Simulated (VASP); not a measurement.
# MgSb2I2 (an interface model) in VASP: single point with PBE+D3(BJ)

Aim: the single point of MgSb2I2 (an interface model) with PBE+D3(BJ).

Everything below comes from runs of VASP 6.6.1. Logs are shortened: lines on timing, memory, paths and dates and some standing lists are left out, and cuts for length are marked.

## 1. The cell of the first run

The cell holds layers of an interface, 5 atoms: a = 4.069 Å, b = 4.069 Å, c = 23.250 Å, α = 90.00°, β = 90.00°, γ = 120.00°.

## 2. Single point, PBE+D3(BJ)

File INCAR:

```
ALGO     = Normal         # electronic algorithm
DIPOL    = 0.5 0.5 0.494
EDIFF    = 1E-6           # SCF threshold, eV
ENCUT    = 520            # plane-wave cutoff, eV
GGA      = PE             # functional
GGA_COMPAT= False        
IDIPOL   = 3            
ISIF     = 2              # what is computed and relaxed
ISMEAR   = 0              # smearing method
IVDW     = 12             # dispersion correction
LASPH    = True           # aspherical terms in the spheres
LCHARG   = True           # write CHGCAR
LDIPOL   = True         
LELF     = True           # ELF
LREAL    = False          # projectors in reciprocal space
LVACPOTAV= True         
LVHAR    = True         
LWAVE    = False          # write WAVECAR
NBANDS   = 21             # bands
NELM     = 120            # most SCF steps
NELMDL   = -8           
PREC     = Accurate       # precision mode
SIGMA    = 0.04           # smearing width, eV
```

File KPOINTS:

```
k-points
0
Gamma
  12 12 1
```

File POSCAR:

```
MgSb2I2
1.0
    4.0685005395      0.0000000000      0.0000000000
   -2.0342502697      3.5234248225      0.0000000000
    0.0000000000      0.0000000000     23.2500000000
I Mg Sb
2 1 2
Direct
    0.3333333333      0.6666666667      0.3195126653
    0.6666666667      0.3333333333      0.4658890255
    0.0000000000      0.0000000000      0.3927015289
    0.0000000000      0.0000000000      0.6109880841
    0.6666666667      0.3333333333      0.6818764381
```

Potentials or basis: VASP PAW PBE potentials, release 64 (I, Mg, Sb).

Command:

```
cat potpaw_PBE.64/I/POTCAR potpaw_PBE.64/Mg/POTCAR potpaw_PBE.64/Sb/POTCAR > POTCAR
mpirun -np 1 vasp_std > vasp.out
```

OUTCAR:

```text
EDIFF = 1E-6
   ENCUT = 520
   GGA = PE
   ISIF = 2
   ISMEAR = 0
   IVDW = 12
   LASPH = True
   LREAL = False
   NELM = 120
   NELMDL = -8
   PREC = Accurate
 IVDW          = 12

 ion  position               nearest neighbor table
   1  0.333  0.667  0.320-   3 2.90   3 2.90   3 2.90
   2  0.667  0.333  0.466-   3 2.90   3 2.90   3 2.90
   3  0.000  0.000  0.393-   2 2.90   2 2.90   2 2.90   1 2.90   1 2.90   1 2.90
   4  0.000  0.000  0.611-   5 2.87   5 2.87   5 2.87
   5  0.667  0.333  0.682-   4 2.87   4 2.87   4 2.87

  LATTYP: Found a hexagonal cell.
 ALAT       =     4.0685005395
 C/A-ratio  =     5.7146360863

  Lattice vectors:

 A1 = (   4.0685005395,   0.0000000000,   0.0000000000)
 A2 = (  -2.0342502697,   3.5234248225,   0.0000000000)
 A3 = (   0.0000000000,   0.0000000000,  23.2500000000)

Analysis of symmetry for initial positions (statically):
=====================================================================
 Subroutine PRICEL returns:
 Original cell was already a primitive cell.

 Routine SETGRP: Setting up the symmetry group for a
 hexagonal supercell.

 Subroutine GETGRP returns: Found  6 space group operations
 (whereof  6 operations were pure point group operations)
 out of a pool of 24 trial point group operations.

The static configuration has the point symmetry C_3v.

Analysis of symmetry for dynamics (positions and initial velocities):
=====================================================================
 Subroutine PRICEL returns:
 Original cell was already a primitive cell.

 Routine SETGRP: Setting up the symmetry group for a
 hexagonal supercell.

 Subroutine GETGRP returns: Found  6 space group operations
 (whereof  6 operations were pure point group operations)
 out of a pool of 24 trial point group operations.

The dynamic configuration has the point symmetry C_3v.

 Subroutine INISYM returns: Found  6 space group operations
 (whereof  6 operations are pure point group operations),
 and found     1 'primitive' translations

----------------------------------------------------------------------------------------

                                     Primitive cell

  volume of cell :     333.2900

  direct lattice vectors                    reciprocal lattice vectors
     4.068500539  0.000000000  0.000000000     0.245790799  0.141907384  0.000000000
    -2.034250270  3.523424822  0.000000000     0.000000000  0.283814768  0.000000000
     0.000000000  0.000000000 23.250000000     0.000000000  0.000000000  0.043010753

  length of vectors
     4.068500539  4.068500539 23.250000000     0.283814768  0.283814768  0.043010753

  position of ions in fractional coordinates (direct lattice)
     0.333333333  0.666666667  0.319512665
     0.666666667  0.333333333  0.465889025
     0.000000000  0.000000000  0.392701529
     0.000000000  0.000000000  0.610988084
     0.666666667  0.333333333  0.681876438

  ion indices of the primitive-cell ions
   primitive index   ion index
                 1           1
                 2           2
                 3           3
                 4           4
                 5           5

----------------------------------------------------------------------------------------

 KPOINTS: k-points

Automatic generation of k-mesh.
 Grid dimensions read from file:
 generate k-points for:   12   12    1

 Generating k-lattice:

  Cartesian coordinates                     Fractional coordinates (reciprocal lattice)
     0.020482567  0.011825615  0.000000000     0.083333333  0.000000000  0.000000000
     0.000000000  0.023651231  0.000000000     0.000000000  0.083333333  0.000000000
     0.000000000  0.000000000  0.043010753     0.000000000  0.000000000  1.000000000

  Length of vectors
     0.023651231  0.023651231  0.043010753

  Shift w.r.t. Gamma in fractional coordinates (k-lattice)
     0.000000000  0.000000000  0.000000000

 Subroutine IBZKPT returns following result:
 ===========================================

 Found     19 irreducible k-points:

 Following reciprocal coordinates:
            Coordinates               Weight
  0.000000  0.000000  0.000000      1.000000
  0.083333 -0.000000  0.000000      6.000000
  0.166667 -0.000000  0.000000      6.000000
  0.250000 -0.000000  0.000000      6.000000
  0.333333 -0.000000  0.000000      6.000000
  0.416667 -0.000000  0.000000      6.000000
[... 11 lines left out ...]
  0.333333  0.250000  0.000000     12.000000
  0.333333  0.333333  0.000000      2.000000
   k-points           NKPTS =     19   k-points in BZ     NKDIM =     19   number of bands    NBANDS=     21
   number of dos      NEDOS =    301   number of ions     NIONS =      5
   total plane-waves  NPLWV = 162000
   dimension x,y,z NGX =    30 NGY =   30 NGZ =  180
   dimension x,y,z NGXF=    60 NGYF=   60 NGZF=  360
   ions per type =               2   1   2
   NGX,Y,Z   is equivalent  to a cutoff of  12.26, 12.26, 12.87 a.u.
   NGXF,Y,Z  is equivalent  to a cutoff of  24.52, 24.52, 25.74 a.u.
 SYSTEM =  unknown system
   PREC   = accura    normal or accurate (medium, high low for compatibility)
   ISTART =      0    job   : 0-new  1-cont  2-samecut
   ICHARG =      2    charge: 1-file 2-atom 10-const
   ISPIN  =      1    spin polarized calculation?
   LNONCOLLINEAR =      F non collinear calculations
   LSORBIT =      F    spin-orbit coupling
   LASPH  =      T    aspherical Exc in radial PAW
   ENCUT  =  520.0 eV  38.22 Ry    6.18 a.u.   7.56  7.56 43.23*2*pi/ulx,y,z
   NELM   =    120;   NELMIN=  2; NELMDL= -8     # of ELM steps
   EDIFF  = 0.1E-05   stopping-criterion for ELM
   LREAL  =      F    real-space projection
   EDIFFG = 0.1E-04   stopping-criterion for IOM
   NSW    =      0    number of steps for IOM
   IBRION =     -1    ionic relax: 0-MD 1-quasi-New 2-CG
   NFREE  =      0    steps in history (QN), initial steepest desc. (CG)
   ISIF   =      2    stress and relaxation
   ISYM   =      2    0-nonsym 1-usesym 2-fastsym
   POTIM  = 0.5000    time-step for ionic-motion
   TEBEG  =    0.0;   TEEND  =   0.0 temperature during run
   PSTRESS=    0.0 pullay stress
   NELECT =      26.0000    total number of electrons
   NUPDOWN=      -1.0000    fix difference up-down
   EMIN   =  10.00;   EMAX   =-10.00  energy-range for DOS
   EFERMI =   0.00;   METHOD = LEGACY
   ISMEAR =     0;   SIGMA  =   0.04  broadening in eV -4-tet -1-fermi 0-gaus
   EFERMI_NEDOS =   21; number of points for ismear=-14 and -15
   IALGO  =     38    algorithm
   IMIX   =      4    mixing-type and parameters
     AMIX     =   0.40;   BMIX     =  1.00
     AMIX_MAG =   1.60;   BMIX_MAG =  1.00
  volume/ion in A,a.u.               =      66.66       449.83
  Fermi-wavevector in a.u.,A,eV,Ry     =   0.699507  1.321876  6.657460  0.489310
  Thomas-Fermi vector in A             =   1.783404
   LORBIT       =      0    0 simple, 1 ext, 2 COOP (PROOUT), +10 PAW based schemes
   GGA     = PE    functional components
   LHFCALC =     F    Hartree Fock is set to
   AEXX    =    0.0000 exact exchange contribution
   IVDW    =    12    specifies the selected vdW correction
   LEPSILON=     F    determine dielectric tensor
   LRPA    =     F    only Hartree local field effects (RPA)
 non-spin polarized calculation
 Gauss-broadening in eV      SIGMA  =   0.04
  energy-cutoff  :      520.00
  volume of cell :      333.29
 maximum number of plane-waves:      9031
   NGX = 15   NGY = 15   NGZ = 87

 dipolmoment           0.000000      0.000000     -0.000029 electrons x Angstroem

 number of electron      25.9999997 magnetization

 dipolmoment           0.000000      0.000000      0.017559 electrons x Angstroem

 Free energy of the ion-electron system (eV)
  ---------------------------------------------------
  ext. energy  EPLUGINS =         0.00000000
  ---------------------------------------------------
  free energy    TOTEN  =       -15.75746469 eV

  energy without entropy =      -15.75746469  energy(sigma->0) =      -15.75746469

 E-fermi :   0.2499     XC(G=0):  -4.7871

 val. band max:        0.0579622702   @ k =   0.0000   0.0000   0.0000
 cond. band min:       1.2904748063   @ k =   0.3333  -0.0000   0.0000
 fundamental gap:      1.2325125360
 Fermi energy:         0.2498696974

 k-point     1 :       0.0000    0.0000    0.0000
  band No.  band energies     occupation
      1     -13.7398      2.00000
      2     -13.2218      2.00000
      3     -11.4360      2.00000
      4      -6.4551      2.00000
      5      -4.8895      2.00000
      6      -2.6587      2.00000
[... 13 lines left out ...]
     20       4.4727      0.00000
     21       5.1770      0.00000

 k-point     2 :       0.0833   -0.0000    0.0000
  band No.  band energies     occupation
      1     -13.7007      2.00000
      2     -13.1949      2.00000
      3     -11.3599      2.00000
      4      -6.4399      2.00000
      5      -4.8573      2.00000
      6      -2.6842      2.00000
[... 13 lines left out ...]
     20       4.5188      0.00000
     21       5.0265      0.00000

 k-point     3 :       0.1667   -0.0000    0.0000
  band No.  band energies     occupation
      1     -13.5890      2.00000
      2     -13.1209      2.00000
      3     -11.1338      2.00000
      4      -6.4290      2.00000
      5      -4.7812      2.00000
      6      -3.0830      2.00000
[... 13 lines left out ...]
     20       4.7247      0.00000
     21       5.1130      0.00000
[... 337 lines left out ...]
 k-point    18 :       0.3333    0.2500    0.0000
  band No.  band energies     occupation
      1     -12.9163      2.00000
      2     -12.8167      2.00000
      3      -9.0419      2.00000
      4      -8.0455      2.00000
      5      -5.0406      2.00000
      6      -4.4370      2.00000
[... 13 lines left out ...]
     20       5.7179      0.00000
     21       6.0868      0.00000

 k-point    19 :       0.3333    0.3333    0.0000
  band No.  band energies     occupation
      1     -12.8684      2.00000
      2     -12.8216      2.00000
      3      -8.5424      2.00000
      4      -8.5191      2.00000
      5      -4.9519      2.00000
      6      -4.3048      2.00000
[... 13 lines left out ...]
     20       6.3828      0.00000
     21       6.5088      0.00000

------------------------ aborting loop because EDIFF is reached ----------------------------------------

 Edisp (eV)   -1.46722

 E8    (eV) :    -0.6871

  FORCE on cell =-STRESS in cart. coord.  units (eV):
  Direction    XX          YY          ZZ          XY          YZ          ZX
  --------------------------------------------------------------------------------------
  -------------------------------------------------------------------------------------
  Total       0.57120     0.57120     0.08294     0.00000     0.00000     0.00000
  in kB       2.74585     2.74585     0.39870     0.00000     0.00000     0.00000
  external pressure =        1.96 kB  Pullay stress =        0.00 kB

 VOLUME and BASIS-vectors are now :
 -----------------------------------------------------------------------------
  energy-cutoff  :      520.00
  volume of cell :      333.29
      direct lattice vectors                 reciprocal lattice vectors
     4.068500539  0.000000000  0.000000000     0.245790799  0.141907384  0.000000000
    -2.034250270  3.523424822  0.000000000     0.000000000  0.283814768  0.000000000
     0.000000000  0.000000000 23.250000000     0.000000000  0.000000000  0.043010753

 POSITION                                       TOTAL-FORCE (eV/Angst)
 -----------------------------------------------------------------------------------
     -0.00000      2.34895      7.42867         0.000000     -0.000000      0.010438
      2.03425      1.17447     10.83192        -0.000000     -0.000000     -0.008369
      0.00000      0.00000      9.13031         0.000000     -0.000000     -0.000122
      0.00000      0.00000     14.20547         0.000000     -0.000000     -0.088404
      2.03425      1.17447     15.85363        -0.000000      0.000000      0.086458
 -----------------------------------------------------------------------------------
    total drift:                               -0.000000      0.000000     -0.000117

  FREE ENERGIE OF THE ION-ELECTRON SYSTEM (eV)
  ---------------------------------------------------
  free  energy   TOTEN  =       -17.2246865586 eV

  energy  without entropy=      -17.2246865586  energy(sigma->0) =      -17.22468656

 vacuum level on the upper side and lower side of the slab         4.817         4.595
```

Wall time 6.8 min (1 thread of Intel Xeon (Emerald Rapids), shared host); peak memory 0.51 GiB.

What came out:

| Item | Value |
| --- | --- |
| Free energy | -17.2247 eV |
| Largest force | 0.088 eV/Å |
| Band gap on the k mesh | 1.23 eV (least direct gap 1.68 eV) |
| Dispersion energy per atom | -0.293 eV |

Forces on the atoms (eV/Å):
```
I    0.000  0.000  0.010
I    0.000  0.000 -0.008
Mg   0.000  0.000  0.000
Sb   0.000  0.000 -0.088
Sb   0.000  0.000  0.086
```

Levels at points of the mesh, in eV from the valence-band top:
```csv
k point,band 9,band 10,band 11,band 12,band 13,band 14,band 15,band 16,band 17,band 18
"(0.00, 0.00, 0.00)",-1.70,-1.70,-0.52,0.00,0.00,1.68,2.74,2.79,2.79,3.29
"(0.50, 0.00, 0.00)",-2.92,-2.48,-2.25,-1.61,-1.61,1.45,1.97,2.33,3.48,3.67
```

Caveat: spin-orbit coupling is left out, which moves the levels of the heavy elements.
